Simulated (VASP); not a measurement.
Ho2O: relaxation of cell and atoms with PBE

Ho2O:

```
Ho O
1.0
    -3.75479    3.75479    2.20745
     3.75479   -3.75479    2.20745
     3.75479    3.75479   -2.20745
Ho O
4 2
Direct
  0.37500 0.56329 0.68829
  0.31329 0.12500 0.68829
  0.87500 0.68671 0.31171
  0.43671 0.62500 0.31171
  0.75000 0.25000 0.50000
  0.00000 0.00000 0.00000
```

The cell was generated, and may not be a known phase.

```yaml
Program: VASP 6.6.1
Task: relaxation of cell and atoms
Functional: PBE
Potentials_or_basis: VASP PAW PBE potentials, release 64 (Ho_3, O), 4f in core
Cutoff: 600 eV
k_mesh: 4 × 4 × 4
Occupations: gaussian, width 0.2 eV
Spin: no spin polarisation
Dipole_correction: no
Further_INCAR_settings: ALGO = Normal; EDIFF = 1e-07; IBRION = 2; EDIFFG = -0.08; NSW = 36; ISIF = 3
```

- Relaxed volume: 18.63 Å³/atom
- Relaxed cell: a = 6.267 Å, b = 6.267 Å, c = 6.267 Å, α = 93.33°, β = 93.33°, γ = 152.10°
- Space group after relaxing (to 0.1 Å): I4_1/amd (No. 141)
- Energy gained by relaxing: 1792.3 meV/atom
- Ionic steps: 15
- Pressure after relaxing: -0.1 GPa
- Largest force after relaxing: 0.004 eV/Å
- Band gap on the k mesh: zero (bands 24 and 25 overlap by 0.73 eV)

Forces in eV/Å, atoms in the order of the input:
```
Ho   0.004  0.000  0.000
Ho   0.000  0.004  0.000
Ho  -0.004  0.000  0.000
Ho   0.000 -0.004  0.000
O    0.000  0.000  0.000
O    0.000  0.000  0.000
```

Stress tensor (GPa, compression positive):
```
-0.04  0.00  0.00
 0.00 -0.04  0.00
 0.00  0.00 -0.14
```

The path:
```
step  energy change (eV)  largest force (eV/Å)  pressure (GPa)  volume (Å³)
   1              0.0000                9.4435           14.55       124.49
   2             -7.7300                0.0901           -9.57       160.18
   3             -7.7993                0.8570           -8.27       154.11
   4             -9.3473                0.1027           -3.17       129.57
   5             -9.6555                0.2334            0.61       119.47
   6             -9.4196                1.2898           14.52       100.47
   7             -9.7196                0.3707            2.62       115.28
   8            -10.4379                0.4858            0.61       113.98
   9            -10.6572                0.5034           -0.01       112.83
  10            -10.3198                0.6483            1.50       109.50
  11            -10.6969                0.5210           -0.10       112.29
  12            -10.7037                0.5384            0.03       111.93
  13            -10.7034                0.5328           -0.08       112.03
  14            -10.7493                0.1550           -0.10       111.85
  15            -10.7536                0.0037           -0.07       111.77
```

Final structure:
```cif
data_structure
_symmetry_space_group_name_H-M 'P 1'
_symmetry_Int_Tables_number 1
_cell_length_a 6.2666
_cell_length_b 6.2666
_cell_length_c 6.2666
_cell_angle_alpha 93.332
_cell_angle_beta 93.332
_cell_angle_gamma 152.097
_cell_volume 111.77
loop_
_atom_site_label
_atom_site_type_symbol
_atom_site_fract_x
_atom_site_fract_y
_atom_site_fract_z
_atom_site_occupancy
Ho1 Ho 0.37500 0.62497 0.74997 1
Ho2 Ho 0.37497 0.12500 0.74997 1
Ho3 Ho 0.87500 0.62503 0.25003 1
Ho4 Ho 0.37503 0.62500 0.25003 1
O1 O 0.75000 0.25000 0.50000 1
O2 O 0.00000 0.00000 0.00000 1
```

Levels at points of the mesh, in eV from the Fermi level:
```
           k point  band 22  band 23  band 24  band 25  band 26  band 27
(0.00, 0.00, 0.00)    -0.96    -0.65    -0.65    -0.50    -0.41     0.28
(0.50, 0.00, 0.00)    -1.41    -0.54    -0.24     1.04     1.19     1.51
(0.50, 0.50, 0.00)    -2.54    -0.36    -0.36    -0.24    -0.24     0.27
(0.50, 0.50, 0.50)    -1.94    -1.15    -1.15     0.07     0.07     1.08
```

Run time: 25 min on 1 thread of Intel(R) Xeon(R) Platinum 8259CL CPU @ 2.50GHz (Skylake/Cascade Lake), with other jobs on the host, peak memory 0.38 GiB.

Caveat: the k points lie up to 0.55 Å⁻¹ apart in the final cell, too coarse for converged energies and pressures of a metal; the highest band is partly filled, so the run has too few bands; spin-orbit coupling is left out, which moves the levels of the heavy elements; the 4f electrons are frozen in the core, so they carry no moment and show no levels; the run has no spin polarisation. With open d or f shells a metallic result of PBE can be an artefact of self-interaction; +U or a hybrid may open a gap.
